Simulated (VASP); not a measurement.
# Tc (Fm-3m) in VASP: notebook

Runs on Tc. Level: PBEsol. Tasks: single point, relaxation of cell and atoms.

Program: VASP 6.6.1. These are calculated values, not measurements. Logs are shortened: lines on timing, memory, paths and dates and some standing lists are left out, and cuts for length are marked.

## 1. The cell of the first run

The structure is cubic, space group Fm-3m (No. 225). Conventional cell: a = 3.835 Å, b = 3.835 Å, c = 3.835 Å, α = 90.00°, β = 90.00°, γ = 90.00°. Tc (site symmetry m-3m) has 12 Tc at 2.71 Å within 3.6 Å.

This isn't the form of Tc at room conditions, which is hcp.

## 2. Single point, PBEsol

The input, INCAR:

```
  ALGO = Normal
  EDIFF = 1E-6
  ENCUT = 500
  GGA = PS
  GGA_COMPAT = F
  ISIF = 2
  ISMEAR = -1
  LASPH = T
  LCHARG = F
  LREAL = F
  LWAVE = F
  NBANDS = 12
  NELM = 120
  PREC = Accurate
  SIGMA = 0.05
```

The input, KPOINTS:

```
k-points
0
Gamma
  10 10 10
```

The input, POSCAR:

```
Tc
1.0
    0.0000000000      1.9175992809      1.9175992809
    1.9175992809      0.0000000000      1.9175992809
    1.9175992809      1.9175992809      0.0000000000
Tc
1
Direct
    0.0000000000      0.0000000000      0.0000000000
```

Potentials or basis: VASP PAW PBE potentials, release 64 (Tc_pv).

The run is started by

```bash
$ cat potpaw_PBE.64/Tc_pv/POTCAR > POTCAR
$ mpirun -np 1 vasp_std > vasp.out
```

OUTCAR:

```text
EDIFF = 1E-6
   ENCUT = 500
   GGA = PS
   ISIF = 2
   ISMEAR = -1
   LASPH = T
   LREAL = F
   NELM = 120
   PREC = Accurate

 ion  position               nearest neighbor table
   1  0.000  0.000  0.000-

  LATTYP: Found a face centered cubic cell.
 ALAT       =     3.8351985618

  Lattice vectors:

 A1 = (   0.0000000000,   1.9175992809,   1.9175992809)
 A2 = (   1.9175992809,   0.0000000000,   1.9175992809)
 A3 = (   1.9175992809,   1.9175992809,   0.0000000000)

Analysis of symmetry for initial positions (statically):
=====================================================================
 Subroutine PRICEL returns:
 Original cell was already a primitive cell.

 Routine SETGRP: Setting up the symmetry group for a
 face centered cubic supercell.

 Subroutine GETGRP returns: Found 48 space group operations
 (whereof 48 operations were pure point group operations)
 out of a pool of 48 trial point group operations.

The static configuration has the point symmetry O_h .

Analysis of symmetry for dynamics (positions and initial velocities):
=====================================================================
 Subroutine PRICEL returns:
 Original cell was already a primitive cell.

 Routine SETGRP: Setting up the symmetry group for a
 face centered cubic supercell.

 Subroutine GETGRP returns: Found 48 space group operations
 (whereof 48 operations were pure point group operations)
 out of a pool of 48 trial point group operations.

The dynamic configuration has the point symmetry O_h .

 Subroutine INISYM returns: Found 48 space group operations
 (whereof 48 operations are pure point group operations),
 and found     1 'primitive' translations

----------------------------------------------------------------------------------------

                                     Primitive cell

  volume of cell :      14.1027

  direct lattice vectors                    reciprocal lattice vectors
     0.000000000  1.917599281  1.917599281    -0.260742693  0.260742693  0.260742693
     1.917599281  0.000000000  1.917599281     0.260742693 -0.260742693  0.260742693
     1.917599281  1.917599281  0.000000000     0.260742693  0.260742693 -0.260742693

  length of vectors
     2.711894910  2.711894910  2.711894910     0.451619591  0.451619591  0.451619591

  position of ions in fractional coordinates (direct lattice)
     0.000000000  0.000000000  0.000000000

  ion indices of the primitive-cell ions
   primitive index   ion index
                 1           1
[... 72 lines left out ...]
   EDIFF  = 0.1E-05   stopping-criterion for ELM
   LREAL  =      F    real-space projection
   EDIFFG = 0.1E-04   stopping-criterion for IOM
   NSW    =      0    number of steps for IOM
   IBRION =     -1    ionic relax: 0-MD 1-quasi-New 2-CG
   NFREE  =      0    steps in history (QN), initial steepest desc. (CG)
   ISIF   =      2    stress and relaxation
   ISYM   =      2    0-nonsym 1-usesym 2-fastsym
   POTIM  = 0.5000    time-step for ionic-motion
   TEBEG  =    0.0;   TEEND  =   0.0 temperature during run
   PSTRESS=    0.0 pullay stress
   NELECT =      13.0000    total number of electrons
   NUPDOWN=      -1.0000    fix difference up-down
   EMIN   =  10.00;   EMAX   =-10.00  energy-range for DOS
   EFERMI =   0.00;   METHOD = LEGACY
   ISMEAR =    -1;   SIGMA  =   0.05  broadening in eV -4-tet -1-fermi 0-gaus
   EFERMI_NEDOS =   21; number of points for ismear=-14 and -15
   IALGO  =     38    algorithm
   IMIX   =      4    mixing-type and parameters
     AMIX     =   0.40;   BMIX     =  1.00
     AMIX_MAG =   1.60;   BMIX_MAG =  1.00
  volume/ion in A,a.u.               =      14.10        95.17
  Fermi-wavevector in a.u.,A,eV,Ry     =   1.593265  3.010835 34.538311  2.538494
  Thomas-Fermi vector in A             =   2.691522
   LORBIT       =      0    0 simple, 1 ext, 2 COOP (PROOUT), +10 PAW based schemes
   GGA     = PS    functional components
   LHFCALC =     F    Hartree Fock is set to
   AEXX    =    0.0000 exact exchange contribution
   IVDW    =     0    specifies the selected vdW correction
   LEPSILON=     F    determine dielectric tensor
   LRPA    =     F    only Hartree local field effects (RPA)
 non-spin polarized calculation
  energy-cutoff  :      500.00
  volume of cell :       14.10
 maximum number of plane-waves:       368
   NGX =  9   NGY =  9   NGZ =  9

 number of electron      12.9999995 magnetization

 Free energy of the ion-electron system (eV)
  ---------------------------------------------------
  ext. energy  EPLUGINS =         0.00000000
  ---------------------------------------------------
  free energy    TOTEN  =       -11.18147664 eV

  energy without entropy =      -11.16649492  energy(sigma->0) =      -11.17398578

 E-fermi :  12.9004     XC(G=0): -14.0322

 val. band max:       12.8804225544   @ k =   0.5000   0.1000   0.0000
 cond. band min:      12.9282931099   @ k =  -0.4000   0.4000   0.0000
 fundamental gap:      0.0478705555
 Fermi energy:        12.9003887417

 k-point     1 :       0.0000    0.0000    0.0000
  band No.  band energies     occupation
      1     -25.3171      2.00000
      2     -25.3171      2.00000
      3     -25.3171      2.00000
      4       5.3257      2.00000
      5      11.1070      2.00000
      6      11.1070      2.00000
      7      11.1070      2.00000
      8      13.8004      0.00000
      9      13.8004      0.00000
     10      26.9650      0.00000
     11      32.6212      0.00000
     12      32.6212      0.00000
[... 331 lines left out ...]
 k-point    24 :       0.4000    0.3000    0.0000
  band No.  band energies     occupation
      1     -26.3464      2.00000
      2     -25.7336      2.00000
      3     -25.6894      2.00000
      4       7.7387      2.00000
      5       8.2675      2.00000
      6      12.7749      1.84963
      7      14.1312      0.00000
      8      15.7816      0.00000
      9      16.0953      0.00000
     10      27.8428      0.00000
     11      29.4176      0.00000
     12      30.2200      0.00000

 [... further k-points ...]
[... 5 lines left out ...]
  --------------------------------------------------------------------------------------
  -------------------------------------------------------------------------------------
  Total       -0.0720919     -0.0720919     -0.0720919     -0.0000000      0.0000000      0.0000000
  in kB       -8.1901828     -8.1901828     -8.1901828     -0.0000000      0.0000000      0.0000000
  external PRESSURE =      -8.1901828 kB  Pullay stress =       0.0000000 kB

 VOLUME and BASIS-vectors are now :
 -----------------------------------------------------------------------------
  energy-cutoff  :      500.00
  volume of cell :       14.10
      direct lattice vectors                 reciprocal lattice vectors
     0.000000000  1.917599281  1.917599281    -0.260742693  0.260742693  0.260742693
     1.917599281  0.000000000  1.917599281     0.260742693 -0.260742693  0.260742693
     1.917599281  1.917599281  0.000000000     0.260742693  0.260742693 -0.260742693

 POSITION                                       TOTAL-FORCE (eV/Angst)
 -----------------------------------------------------------------------------------
      0.00000      0.00000      0.00000         0.000000      0.000000      0.000000
 -----------------------------------------------------------------------------------
    total drift:                                0.000000      0.000000      0.000000

  FREE ENERGIE OF THE ION-ELECTRON SYSTEM (eV)
  ---------------------------------------------------
  free  energy   TOTEN  =       -11.1814766422 eV

  energy  without entropy=      -11.1664949163  energy(sigma->0) =      -11.17398578
```

OSZICAR:

```text
N       E                     dE             d eps       ncg     rms          rms(c)
DAV:   1     0.114701761069E+03    0.11470E+03   -0.77408E+03  1136   0.101E+03
DAV:   2    -0.102166912063E+02   -0.12492E+03   -0.12110E+03  1236   0.308E+02
DAV:   3    -0.120457428017E+02   -0.18291E+01   -0.18249E+01  1240   0.424E+01
DAV:   4    -0.120530556566E+02   -0.73129E-02   -0.73126E-02  1248   0.298E+00
DAV:   5    -0.120531121349E+02   -0.56478E-04   -0.56479E-04  1252   0.247E-01    0.182E+01
DAV:   6    -0.112865007830E+02    0.76661E+00   -0.10052E+00  1164   0.133E+01    0.562E+00
DAV:   7    -0.111879002150E+02    0.98601E-01   -0.17834E-01  1232   0.543E+00    0.592E-01
DAV:   8    -0.111820073150E+02    0.58929E-02   -0.72457E-03  1144   0.110E+00    0.387E-01
DAV:   9    -0.111814747948E+02    0.53252E-03   -0.27838E-04  1284   0.208E-01    0.227E-02
DAV:  10    -0.111814765625E+02   -0.17677E-05   -0.89409E-06  1204   0.329E-02    0.102E-02
DAV:  11    -0.111814766422E+02   -0.79654E-07   -0.78143E-07   848   0.103E-02
   1 F= -.11181477E+02 E0= -.11173986E+02  d E =-.149817E-01
```

It took 4.6 s on 1 thread of Intel Xeon Platinum 8559C (Emerald Rapids), shared host; peak memory 0.12 GiB.

What came out:

```yaml
Free_energy: -11.1815 eV
Pressure: -0.8 GPa
Band_gap_on_the_k_mesh: zero (an odd number of electrons rules out a gap without spin polarisation)
```

Caveat: the PAW data sets were made with another functional, which shifts forces and pressure a little.

## 3. Relaxation of cell and atoms, PBEsol

This run uses another cell than the first one, of 14.27 Å³/atom.

The input, INCAR:

```
SYSTEM = Tc
ALGO     = Normal         ! electronic algorithm
EDIFF    = 1E-7           ! SCF threshold, eV
EDIFFG   = -0.03          ! ionic threshold
ENCUT    = 500            ! plane-wave cutoff, eV
GGA      = PS             ! functional
GGA_COMPAT= .FALSE.      
IBRION   = 2              ! ionic algorithm
ISIF     = 3              ! what is computed and relaxed
ISMEAR   = -1             ! smearing method
LASPH    = .TRUE.         ! aspherical terms in the spheres
LCHARG   = .FALSE.        ! write CHGCAR
LREAL    = .FALSE.        ! projectors in reciprocal space
LWAVE    = .FALSE.        ! write WAVECAR
NELM     = 120            ! most SCF steps
NELMIN   = 4            
NSW      = 80             ! ionic steps
PREC     = Accurate       ! precision mode
SIGMA    = 0.05           ! smearing width, eV
```

The input, KPOINTS:

```
k-points
0
G
  10 10 10
  0 0 0
```

The input, POSCAR:

```
Tc
1.0
    0.0000000000      1.9250000000      1.9250000000
    1.9250000000      0.0000000000      1.9250000000
    1.9250000000      1.9250000000      0.0000000000
Tc
1
Direct
    0.0000000000      0.0000000000      0.0000000000
```

Potentials or basis: VASP PAW PBE potentials, release 64 (Tc_pv).

The run is started by

```bash
$ cat potpaw_PBE.64/Tc_pv/POTCAR > POTCAR
$ mpirun -np 1 vasp_std > vasp.out
```

Run time: 9.5 s. Hardware: 1 thread of Intel Xeon Platinum 8559C (Emerald Rapids), shared host; peak memory 0.13 GiB.

It converged, with:

* Free energy: -11.1818 eV
* Relaxed volume: 14.07 Å³/atom
* Relaxed cell: a = 2.710 Å, b = 2.710 Å, c = 2.710 Å, α = 60.00°, β = 60.00°, γ = 60.00°
* Space group after relaxing (to 0.1 Å): Fm-3m (No. 225)
* Energy gained by relaxing: 2.8 meV/atom
* Ionic steps: 3
* Pressure after relaxing: -0.1 GPa
* Band gap on the k mesh: zero (an odd number of electrons rules out a gap without spin polarisation)

Step by step:
```tsv
step	energy change (eV)	largest force (eV/Å)	pressure (GPa)	volume (Å³)
1	0.0000	0.0000	-4.43	14.27
2	0.0254	0.0000	15.68	13.47
3	-0.0028	0.0000	-0.06	14.07
```

Final structure:
```
Tc
1.0
     0.00000    1.91616    1.91616
     1.91616    0.00000    1.91616
     1.91616    1.91616    0.00000
Tc
1
Cartesian
  0.0000 0.0000 0.0000
```

Levels at points of the mesh, in eV from the Fermi level:
```
           k point  band 4  band 5  band 6  band 7  band 8  band 9  band 10
(0.00, 0.00, 0.00)   -7.58   -1.80   -1.80   -1.80    0.90    0.90    14.06
(0.50, 0.00, 0.00)   -5.65   -1.99   -1.99    1.33    3.02    3.02    11.14
(0.50, 0.50, 0.00)   -6.08   -5.45    2.96    3.63    3.63    4.01    13.24
```

Caveat: the PAW data sets were made with another functional, which shifts forces and pressure a little.

The gap in the log of VASP goes by the Fermi energy; the results here count the filled bands.